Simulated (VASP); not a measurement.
# SnSe2 (P-3m1) in VASP: notebook, part 2 of 2

VASP 6.6.1.

## 3. Single point, HSE06 (28.09 Å³/atom)

This run uses another cell than the first one, of 28.09 Å³/atom.

Contents of POSCAR:

```
SnSe2
1.0
    3.8214144174      0.0000000000      0.0000000000
   -1.9107072087      3.3094419639      0.0000000000
    0.0000000000      0.0000000000      6.6643236465
Sn Se
1 2
Direct
    0.0000000000      0.0000000000      0.0000000000
    0.3333333333      0.6666666667      0.2344476772
    0.6666666667      0.3333333333      0.7655523228
```

Contents of INCAR.step1:

```
ALGO = Normal
EDIFF = 1E-5
ENCUT = 520
GGA = PE
ISIF = 2
ISMEAR = 0
KPAR = 4
LASPH = True
LCHARG = False
LREAL = False
LWAVE = True
NBANDS = 20
NELM = 60
PREC = Accurate
SIGMA = 0.02
```

Contents of INCAR.step2:

```
ALGO = Normal
EDIFF = 1E-6
ENCUT = 520
GGA = PE
HFSCREEN = 0.2079
ISIF = 2
ISMEAR = 0
ISTART = 1
KPAR = 4
LASPH = True
LCHARG = False
LHFCALC = True
LREAL = False
LWAVE = False
NBANDS = 20
NELM = 60
PREC = Accurate
PRECFOCK = Normal
SIGMA = 0.02
```

Contents of KPOINTS:

```
k-points
0
Gamma
  6 6 4
```

Potentials or basis: VASP PAW PBE potentials, release 64 (Sn_d, Se).

On the command line:

```
cat potpaw_PBE.64/Sn_d/POTCAR potpaw_PBE.64/Se/POTCAR > POTCAR
cp INCAR.step1 INCAR
mpirun -np 4 vasp_std > vasp.out
cp INCAR.step2 INCAR
mpirun -np 4 vasp_std > vasp.out
```

OUTCAR:

```text
EDIFF = 1E-6
   ENCUT = 520
   GGA = PE
   HFSCREEN = 0.2079
   ISIF = 2
   ISMEAR = 0
   ISTART = 1
   LASPH = True
   LHFCALC = True
   LREAL = False
   NELM = 60
   PREC = Accurate
   PRECFOCK = Normal

 ion  position               nearest neighbor table
   1  0.000  0.000  0.000-   2 2.70   3 2.70   3 2.70   2 2.70   3 2.70   2 2.70
   2  0.333  0.667  0.234-   1 2.70   1 2.70   1 2.70
[... 753 lines left out ...]

------------------------ aborting loop because EDIFF is reached ----------------------------------------

  FORCE on cell =-STRESS in cart. coord.  units (eV):
  Direction    XX          YY          ZZ          XY          YZ          ZX
  --------------------------------------------------------------------------------------
  -------------------------------------------------------------------------------------
  Total        0.1009216      0.1009216      0.0593613      0.0000000     -0.0000000      0.0000000
  in kB        1.9184903      1.9184903      1.1284423      0.0000000     -0.0000000      0.0000000
  external PRESSURE =       1.6551409 kB  Pullay stress =       0.0000000 kB

 VOLUME and BASIS-vectors are now :
 -----------------------------------------------------------------------------
  energy-cutoff  :      520.00
  volume of cell :       84.28
      direct lattice vectors                 reciprocal lattice vectors
     3.821414417  0.000000000  0.000000000     0.261683212  0.151082873  0.000000000
    -1.910707209  3.309441964  0.000000000     0.000000000  0.302165746  0.000000000
     0.000000000  0.000000000  6.664323646     0.000000000  0.000000000  0.150052736

 POSITION                                       TOTAL-FORCE (eV/Angst)
 -----------------------------------------------------------------------------------
      0.00000      0.00000      0.00000        -0.000000      0.000000      0.000000
     -0.00000      2.20629      1.56244         0.000000      0.000000     -0.021393
      1.91071      1.10315      5.10189        -0.000000      0.000000      0.021393
 -----------------------------------------------------------------------------------
    total drift:                                0.000000      0.000000      0.000000

  FREE ENERGIE OF THE ION-ELECTRON SYSTEM (eV)
  ---------------------------------------------------
  free  energy   TOTEN  =       -14.5691801043 eV

  energy  without entropy=      -14.5691801043  energy(sigma->0) =      -14.56918010
```

OUTCAR.step1:

```text
EDIFF = 1E-5
   ENCUT = 520
   GGA = PE
   ISIF = 2
[... 776 lines left out ...]
      0.00000      0.00000      0.00000        -0.000000      0.000000      0.000000
     -0.00000      2.20629      1.56244         0.000000     -0.000000      0.461844
      1.91071      1.10315      5.10189        -0.000000      0.000000     -0.461844
 -----------------------------------------------------------------------------------
    total drift:                                0.000000     -0.000000      0.000000

  FREE ENERGIE OF THE ION-ELECTRON SYSTEM (eV)
  ---------------------------------------------------
  free  energy   TOTEN  =       -11.8248007075 eV

  energy  without entropy=      -11.8248007075  energy(sigma->0) =      -11.82480071
```

OSZICAR.step1:

```text
N       E                     dE             d eps       ncg     rms          rms(c)
DAV:   1     0.207739695464E+03    0.20774E+03   -0.12009E+04   992   0.142E+03
DAV:   2     0.115679411768E+02   -0.19617E+03   -0.18939E+03  1068   0.384E+02
DAV:   3    -0.113091548539E+02   -0.22877E+02   -0.22587E+02  1160   0.114E+02
DAV:   4    -0.120833933098E+02   -0.77424E+00   -0.77326E+00  1168   0.222E+01
DAV:   5    -0.121019041856E+02   -0.18511E-01   -0.18510E-01  1360   0.350E+00    0.499E+00
DAV:   6    -0.118438266599E+02    0.25808E+00   -0.52005E-01  1420   0.752E+00    0.322E+00
DAV:   7    -0.118244675414E+02    0.19359E-01   -0.16158E-01  1184   0.253E+00    0.991E-01
DAV:   8    -0.118242080981E+02    0.25944E-03   -0.12983E-02  1220   0.110E+00    0.276E-01
DAV:   9    -0.118247514628E+02   -0.54336E-03   -0.15239E-03  1076   0.303E-01    0.852E-02
DAV:  10    -0.118247661714E+02   -0.14709E-04   -0.11319E-04  1284   0.755E-02    0.338E-02
DAV:  11    -0.118248005550E+02   -0.34384E-04   -0.47061E-05  1072   0.384E-02    0.826E-03
DAV:  12    -0.118248007075E+02   -0.15247E-06   -0.22212E-06   740   0.112E-02
   1 F= -.11824801E+02 E0= -.11824801E+02  d E =-.348894E-14
```

Run time: 17 min. Hardware: 4 MPI ranks of Intel Xeon 6975P-C (Granite Rapids), shared host; peak memory 0.34 GiB.

What came out:

```
Free energy            : -14.5692 eV
Pressure               : 0.2 GPa
Largest force          : 0.021 eV/Å
Band gap on the k mesh : 1.45 eV (least direct gap 1.89 eV)
```

Forces on the atoms (eV/Å):
```
Sn   0.000  0.000  0.000
Se   0.000  0.000 -0.021
Se   0.000  0.000  0.021
```

Levels at points of the mesh, in eV from the valence-band top:
| k point | band 10 | band 11 | band 12 | band 13 | band 14 | band 15 | band 16 | band 17 |
| --- | --- | --- | --- | --- | --- | --- | --- | --- |
| (0.00, 0.00, 0.00) | -0.58 | -0.46 | -0.17 | -0.17 | 1.96 | 3.94 | 5.61 | 5.61 |
| (0.50, 0.00, 0.00) | -2.82 | -2.59 | -0.96 | -0.30 | 1.69 | 4.77 | 6.46 | 6.66 |
| (0.00, 0.00, 0.50) | -0.62 | -0.62 | -0.10 | -0.10 | 3.05 | 3.88 | 5.48 | 5.48 |
| (0.50, 0.00, 0.50) | -2.52 | -2.27 | -0.78 | -0.48 | 1.45 | 5.14 | 5.80 | 6.57 |

Caveat: the PAW data sets were made with another functional, which shifts forces and pressure a little; spin-orbit coupling is left out, which moves the levels of the heavy elements; this functional lacks dispersion, which binds layers or chains, so the pressure and a relaxed spacing across them are unreliable. A k mesh can miss the band edges.

## 4. Single point, HSE06

This run uses another cell than the first one, of 28.96 Å³/atom.

Contents of POSCAR:

```
SnSe2
1.0
    3.8286320522      0.0000000000      0.0000000000
   -1.9143160261      3.3156926190      0.0000000000
    0.0000000000      0.0000000000      6.8445572381
Sn Se
1 2
Direct
    0.0000000000      0.0000000000      0.0000000000
    0.3333333333      0.6666666667      0.2280242044
    0.6666666667      0.3333333333      0.7719757956
```

Contents of INCAR.step1:

```
PREC = Accurate
ENCUT = 520
EDIFF = 1E-5
ISMEAR = 0
SIGMA = 0.02
LREAL = F
LASPH = T
NELM = 80
ALGO = Normal
ISIF = 2
LWAVE = T
LCHARG = F
GGA = PE
NBANDS = 20
KPAR = 4
```

Contents of INCAR.step2:

```
PREC = Accurate
ENCUT = 520
EDIFF = 1E-6
ISMEAR = 0
SIGMA = 0.02
LREAL = F
LASPH = T
NELM = 80
ALGO = Normal
ISIF = 2
LWAVE = F
LCHARG = F
GGA = PE
LHFCALC = T
HFSCREEN = 0.2079
PRECFOCK = Normal
ISTART = 1
NBANDS = 20
KPAR = 4
```

Contents of KPOINTS:

```
Automatic mesh
0
Gamma
  6 6 4
```

On the command line:

```
cat potpaw_PBE.64/Sn_d/POTCAR potpaw_PBE.64/Se/POTCAR > POTCAR
cp INCAR.step1 INCAR
mpirun -np 4 vasp_std > vasp.out
cp INCAR.step2 INCAR
mpirun -np 4 vasp_std > vasp.out
```

It took 17 min on 4 MPI ranks of Intel Xeon 6975P-C (Granite Rapids), shared host; peak memory 0.35 GiB.

The run converged. Its results:

```yaml
Free_energy: -14.5716 eV
Pressure: -0.1 GPa
Largest_force: 0.019 eV/Å
Band_gap_on_the_k_mesh: 1.46 eV (least direct gap 1.89 eV)
```

Forces in eV/Å, atoms in the order of the input:
```
Sn   0.000  0.000  0.000
Se   0.000  0.000 -0.019
Se   0.000  0.000  0.019
```

Levels at points of the mesh, in eV from the valence-band top:
```tsv
k point	band 11	band 12	band 13	band 14	band 15	band 16
(0.00, 0.00, 0.00)	-0.56	-0.15	-0.15	1.98	3.93	5.60
(0.50, 0.00, 0.00)	-2.56	-0.88	-0.31	1.66	4.81	6.51
(0.00, 0.00, 0.50)	-0.61	-0.11	-0.11	2.95	3.88	5.50
(0.50, 0.00, 0.50)	-2.30	-0.75	-0.43	1.46	5.14	5.87
```

Caveat: the PAW data sets were made with another functional, which shifts forces and pressure a little; spin-orbit coupling is left out, which moves the levels of the heavy elements; this functional lacks dispersion, which binds layers or chains, so the pressure and a relaxed spacing across them are unreliable. A k mesh can miss the band edges.

## 5. Overview

```tsv
cell	gap on the mesh (eV)	pressure (GPa)	largest force (eV/Å)
a = 3.816, b = 3.816, c = 6.478 Å, angles 90.0, 90.0, 120.0°, 3 atoms, atomic positions A	1.45	0.5	0.02
a = 3.821, b = 3.821, c = 6.664 Å, angles 90.0, 90.0, 120.0°, 3 atoms, atomic positions B	1.45	0.2	0.02
a = 3.829, b = 3.829, c = 6.845 Å, angles 90.0, 90.0, 120.0°, 3 atoms, atomic positions C	1.46	-0.1	0.02
```

Alike in all rows: task single point; level HSE06; potentials or basis VASP PAW PBE potentials, release 64 (Sn_d, Se); no spin polarisation; k mesh 6 × 6 × 4; cutoff (eV) 520; smearing gaussian 0.02 eV.

Caveats: the PAW data sets were made with another functional, which shifts forces and pressure a little; spin-orbit coupling is left out, which moves the levels of the heavy elements; this functional lacks dispersion, which binds layers or chains, so the pressure and a relaxed spacing across them are unreliable.

Absolute energies hang on the potentials; compare differences alone.
